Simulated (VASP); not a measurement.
# InP in VASP: notebook, part 3 of 3

VASP 6.6.1.

### 4 Single point, PBE+D3(BJ)

This run uses another cell than the first one.

The input, INCAR:

```
PREC = Accurate ; ENCUT = 400
EDIFF = 1E-6 ; ISMEAR = 0
SIGMA = 0.02 ; LREAL = F
LASPH = T ; NELM = 120
ALGO = Normal ; ISIF = 2
LWAVE = F ; LCHARG = F
LDIPOL = T ; IDIPOL = 3
DIPOL = 0.5 0.5 0.500 ; GGA = PE
IVDW = 12 ; NBANDS = 16
GGA_COMPAT = F ; NELMDL = -8
```

The input, KPOINTS:

```
Automatic mesh
0
Gamma
  9 9 1
```

The input, POSCAR:

```
InP
1.0
    4.2780000000      0.0000000000      0.0000000000
   -2.1390000000      3.7048566774      0.0000000000
    0.0000000000      0.0000000000     28.0000000000
In P
1 1
Direct
    0.3333333333      0.6666666667      0.5025535714
    0.6666666667      0.3333333333      0.4974464286
```

Potentials or basis: VASP PAW PBE potentials, release 64 (In_d, P).

Run with:

```bash
> cat potpaw_PBE.64/In_d/POTCAR potpaw_PBE.64/P/POTCAR > POTCAR
> mpirun -np 1 vasp_std > vasp.out
```

OUTCAR:

```text
PREC = Accurate
   ENCUT = 400
   EDIFF = 1E-6
   ISMEAR = 0
   LREAL = F
   LASPH = T
   NELM = 120
   ISIF = 2
   GGA = PE
   IVDW = 12
   NELMDL = -8
 IVDW          = 12

 ion  position               nearest neighbor table
   1  0.333  0.667  0.503-   2 2.47   2 2.47   2 2.47
   2  0.667  0.333  0.497-   1 2.47   1 2.47   1 2.47

  LATTYP: Found a hexagonal cell.
 ALAT       =     4.2780000000
 C/A-ratio  =     6.5451145395

  Lattice vectors:

 A1 = (   4.2780000000,   0.0000000000,   0.0000000000)
 A2 = (  -2.1390000000,   3.7048566774,   0.0000000000)
 A3 = (   0.0000000000,   0.0000000000,  28.0000000000)

Analysis of symmetry for initial positions (statically):
=====================================================================
 Subroutine PRICEL returns:
 Original cell was already a primitive cell.

 Routine SETGRP: Setting up the symmetry group for a
 hexagonal supercell.

 Subroutine GETGRP returns: Found  6 space group operations
 (whereof  6 operations were pure point group operations)
 out of a pool of 24 trial point group operations.

The static configuration has the point symmetry C_3v.

Analysis of symmetry for dynamics (positions and initial velocities):
=====================================================================
 Subroutine PRICEL returns:
 Original cell was already a primitive cell.

 Routine SETGRP: Setting up the symmetry group for a
 hexagonal supercell.

 Subroutine GETGRP returns: Found  6 space group operations
 (whereof  6 operations were pure point group operations)
 out of a pool of 24 trial point group operations.

The dynamic configuration has the point symmetry C_3v.

 Subroutine INISYM returns: Found  6 space group operations
 (whereof  6 operations are pure point group operations),
 and found     1 'primitive' translations

----------------------------------------------------------------------------------------
[... 105 lines left out ...]
   GGA     = PE    functional components
   LHFCALC =     F    Hartree Fock is set to
   AEXX    =    0.0000 exact exchange contribution
   IVDW    =    12    specifies the selected vdW correction
   LEPSILON=     F    determine dielectric tensor
   LRPA    =     F    only Hartree local field effects (RPA)
 non-spin polarized calculation
 Gauss-broadening in eV      SIGMA  =   0.02
  energy-cutoff  :      400.00
  volume of cell :      443.78
 maximum number of plane-waves:      8109
 NGX is ok and might be reduce to    28
   NGX = 13   NGY = 13   NGZ = 91

 dipolmoment           0.000000      0.000000      0.000001 electrons x Angstroem

 number of electron      17.9999985 magnetization

 dipolmoment           0.000000      0.000000     -0.025521 electrons x Angstroem

 Free energy of the ion-electron system (eV)
  ---------------------------------------------------
  ext. energy  EPLUGINS =         0.00000000
  ---------------------------------------------------
  free energy    TOTEN  =        -7.50384513 eV

  energy without entropy =       -7.50384513  energy(sigma->0) =       -7.50384513

 E-fermi :  -3.8590     XC(G=0):  -1.5269

 val. band max:       -3.9514322381   @ k =   0.3333   0.3333   0.0000
 cond. band min:      -3.6328708781   @ k =   0.0000   0.0000   0.0000
 fundamental gap:      0.3185613601
 Fermi energy:        -3.8590034339

 k-point     1 :       0.0000    0.0000    0.0000
  band No.  band energies     occupation
      1     -18.3867      2.00000
      2     -18.2316      2.00000
      3     -18.2316      2.00000
      4     -18.1383      2.00000
      5     -18.1383      2.00000
      6     -14.1731      2.00000
[... 205 lines left out ...]
      3     -18.1706      2.00000
      4     -18.1579      2.00000
      5     -18.1443      2.00000
      6     -12.7600      2.00000
[... 8 lines left out ...]
     15       3.3965      0.00000
     16       3.9207      0.00000

------------------------ aborting loop because EDIFF is reached ----------------------------------------

 vacuum level on the upper side and lower side of the slab       (xc-potential included)        -0.149         0.136

 Edisp (eV)   -0.24937

 E8    (eV) :    -0.1178

  FORCE on cell =-STRESS in cart. coord.  units (eV):
  Direction    XX          YY          ZZ          XY          YZ          ZX
  --------------------------------------------------------------------------------------
  -------------------------------------------------------------------------------------
  Total      -0.75962    -0.75962    -0.00368     0.00000     0.00000    -0.00000
  in kB      -2.74245    -2.74245    -0.01329     0.00000     0.00000    -0.00000
  external pressure =       -1.83 kB  Pullay stress =        0.00 kB

 VOLUME and BASIS-vectors are now :
 -----------------------------------------------------------------------------
  energy-cutoff  :      400.00
  volume of cell :      443.78
      direct lattice vectors                 reciprocal lattice vectors
     4.278000000  0.000000000  0.000000000     0.233754091  0.134957987  0.000000000
    -2.139000000  3.704856677  0.000000000     0.000000000  0.269915974  0.000000000
     0.000000000  0.000000000 28.000000000     0.000000000  0.000000000  0.035714286

 POSITION                                       TOTAL-FORCE (eV/Angst)
 -----------------------------------------------------------------------------------
     -0.00000      2.46990     14.07150        -0.000000     -0.000000      0.095874
      2.13900      1.23495     13.92850         0.000000      0.000000     -0.095874
 -----------------------------------------------------------------------------------
    total drift:                                0.000001     -0.000001     -0.000156

  FREE ENERGIE OF THE ION-ELECTRON SYSTEM (eV)
  ---------------------------------------------------
  free  energy   TOTEN  =        -7.7532193258 eV

  energy  without entropy=       -7.7532193258  energy(sigma->0) =       -7.75321933

 vacuum level on the upper side and lower side of the slab         0.999         1.291
```

It took 69 s on 1 thread of Intel Xeon 8481C, shared host; peak memory 0.41 GiB.

What came out:

```
Free energy                : -7.7532 eV
Largest force              : 0.096 eV/Å
Band gap on the k mesh     : 0.32 eV (least direct gap 0.92 eV)
Dispersion energy per atom : -0.125 eV
```

Forces in eV/Å, atoms in the order of the input:
```
In   0.000  0.000  0.096
P    0.000  0.000 -0.096
```

Levels at points of the mesh, in eV from the valence-band top:
| k point | band 6 | band 7 | band 8 | band 9 | band 10 | band 11 | band 12 | band 13 |
| --- | --- | --- | --- | --- | --- | --- | --- | --- |
| (0.00, 0.00, 0.00) | -10.22 | -1.69 | -0.60 | -0.60 | 0.32 | 4.09 | 4.57 | 4.57 |

Caveat: semilocal functionals underestimate gaps, and a narrow one can read as zero; spin-orbit coupling is left out, which moves the levels of the heavy elements.

### 5 Single point, PBE+D3(BJ)

This run uses another cell than the first one.

The input, INCAR:

```
SYSTEM = InP
  PREC = Accurate
  ENCUT = 400
  EDIFF = 1E-6
  ISMEAR = 0
  SIGMA = 0.02
  LREAL = .FALSE.
  LASPH = .TRUE.
  NELM = 120
  ALGO = Normal
  ISIF = 2
  LWAVE = .FALSE.
  LCHARG = .FALSE.
  LDIPOL = .TRUE.
  IDIPOL = 3
  DIPOL = 0.5 0.5 0.500
  GGA = PE
  IVDW = 12
  NBANDS = 16
  GGA_COMPAT = .FALSE.
  NELMDL = -8
```

The input, KPOINTS:

```
regular mesh
0
G
  9 9 1
  0 0 0
```

The input, POSCAR:

```
InP
1.0
    4.1430000000      0.0000000000      0.0000000000
   -2.0715000000      3.5879432479      0.0000000000
    0.0000000000      0.0000000000     28.0000000000
In P
1 1
Direct
    0.3333333333      0.6666666667      0.5076607143
    0.6666666667      0.3333333333      0.4923392857
```

Run with:

```bash
> cat potpaw_PBE.64/In_d/POTCAR potpaw_PBE.64/P/POTCAR > POTCAR
> mpirun -np 1 vasp_std > vasp.out
```

It took 2.5 min on 1 thread of Intel Xeon 8481C, shared host; peak memory 0.4 GiB.

The run converged. Its results:

```yaml
Free_energy: -7.7761 eV
Largest_force: 0.183 eV/Å
Band_gap_on_the_k_mesh: 1.30 eV (least direct gap 1.47 eV)
Dispersion_energy_per_atom: -0.134 eV
```

Forces on the atoms (eV/Å):
```
In   0.000  0.000  0.183
P    0.000  0.000 -0.183
```

Levels at points of the mesh, in eV from the valence-band top:
| k point | band 6 | band 7 | band 8 | band 9 | band 10 | band 11 | band 12 | band 13 |
| --- | --- | --- | --- | --- | --- | --- | --- | --- |
| (0.00, 0.00, 0.00) | -10.27 | -1.99 | -0.18 | -0.18 | 1.30 | 3.68 | 4.82 | 5.04 |

Caveat: spin-orbit coupling is left out, which moves the levels of the heavy elements.

### 6 Single point, PBE+D3(BJ)

This run uses another cell than the first one.

The input, INCAR:

```
PREC = Accurate
ENCUT = 400
EDIFF = 1E-6
ISMEAR = 0
SIGMA = 0.02
LREAL = F
LASPH = T
NELM = 120
ALGO = Normal
ISIF = 2
LWAVE = F
LCHARG = F
LDIPOL = T
IDIPOL = 3
DIPOL = 0.5 0.5 0.500
GGA = PE
IVDW = 12
NBANDS = 16
GGA_COMPAT = F
NELMDL = -8
```

The input, KPOINTS:

```
regular mesh
0
Gamma
  9 9 1
```

The input, POSCAR:

```
InP
1.0
    4.2100000000      0.0000000000      0.0000000000
   -2.1050000000      3.6459669499      0.0000000000
    0.0000000000      0.0000000000     28.0000000000
In P
1 1
Direct
    0.3333333333      0.6666666667      0.5178571429
    0.6666666667      0.3333333333      0.4821428571
```

Potentials or basis: VASP PAW PBE potentials, release 64 (In_d, P).

Run with:

```bash
> cat potpaw_PBE.64/In_d/POTCAR potpaw_PBE.64/P/POTCAR > POTCAR
> mpirun -np 1 vasp_std > vasp.out
```

Run time: 66 s. Hardware: 1 thread of Intel Xeon 8481C, shared host; peak memory 0.41 GiB.

The run converged. Its results:

```
Free energy                : -7.4729 eV
Largest force              : 1.496 eV/Å
Band gap on the k mesh     : 0.90 eV (least direct gap 1.10 eV)
Dispersion energy per atom : -0.127 eV
```

Forces on the atoms (eV/Å):
```
In   0.000  0.000 -1.496
P    0.000  0.000  1.496
```

Levels at points of the mesh, in eV from the valence-band top:
```tsv
k point	band 6	band 7	band 8	band 9	band 10	band 11	band 12	band 13
(0.00, 0.00, 0.00)	-9.97	-3.12	0.00	0.00	1.10	2.39	3.74	4.23
```

Caveat: spin-orbit coupling is left out, which moves the levels of the heavy elements.

### 7 The runs side by side

```csv
cell,gap on the mesh (eV),largest force (eV/Å)
"a = 4.413, b = 4.413, c = 28.000 Å, angles 90.0, 90.0, 120.0°, 2 atoms, atomic positions A",none,0.03
"a = 4.008, b = 4.008, c = 28.000 Å, angles 90.0, 90.0, 120.0°, 2 atoms, atomic positions B",1.81,0.31
"a = 4.278, b = 4.278, c = 28.000 Å, angles 90.0, 90.0, 120.0°, 2 atoms, atomic positions C",0.32,0.10
"a = 4.143, b = 4.143, c = 28.000 Å, angles 90.0, 90.0, 120.0°, 2 atoms, atomic positions D",1.30,0.18
"a = 4.210, b = 4.210, c = 28.000 Å, angles 90.0, 90.0, 120.0°, 2 atoms, atomic positions E",0.90,1.50
```

Alike in all rows: task single point; level PBE+D3(BJ); potentials or basis VASP PAW PBE potentials, release 64 (In_d, P); no spin polarisation; k mesh 9 × 9 × 1; cutoff (eV) 400; smearing gaussian 0.02 eV.

Caveats: spin-orbit coupling is left out, which moves the levels of the heavy elements; semilocal functionals underestimate gaps, and a narrow one can read as zero (at least some runs).

Absolute energies hang on the potentials; compare differences alone.

The gap in the log of VASP goes by the Fermi energy; the results here count the filled bands.